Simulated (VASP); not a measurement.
A run of VASP 6.6.1:

INCAR

```
SYSTEM = CdTe3
  PREC = Accurate
  ENCUT = 520
  EDIFF = 1E-6
  ISMEAR = -1
  SIGMA = 0.1
  LREAL = .False.
  LASPH = .True.
  NELM = 100
  ALGO = Normal
  ISIF = 2
  LWAVE = .False.
  LCHARG = .False.
  GGA = PE
  NBANDS = 23
```

The input KPOINTS:

```
regular mesh
0
Gamma
  3 3 3
  0 0 0
```

Contents of POSCAR:

```
CdTe3
1.0
    6.1936972300     -0.0429572000     -0.0123276500
   -0.0429572000      6.0873698800     -0.0781222900
   -0.0123276500     -0.0781222900      6.1295253200
Cd Te
1 3
Direct
    0.9353306693     -0.0289098530      0.9762494831
    0.4723544561      0.9791135959      0.5166846454
   -0.0095701674      0.5490946514      0.5690226195
    0.5337848778      0.5299683391      0.9249908202
```

Potentials or basis: VASP PAW PBE potentials, release 64 (Cd, Te).

Run with:

```console
$ cat potpaw_PBE.64/Cd/POTCAR potpaw_PBE.64/Te/POTCAR > POTCAR
$ mpirun -np 1 vasp_std > vasp.out
```

Hardware: 1 thread of Intel(R) Xeon(R) Platinum 8259CL CPU @ 2.50GHz (Skylake/Cascade Lake), with other jobs on the host.

Question: How long does it take, and how much memory?

Answer: Wall time 66 s on 1 thread of Intel(R) Xeon(R) Platinum 8259CL CPU @ 2.50GHz (Skylake/Cascade Lake) (shared host), peak memory 0.35 GiB. Counts: scf iterations 15, k points 14.
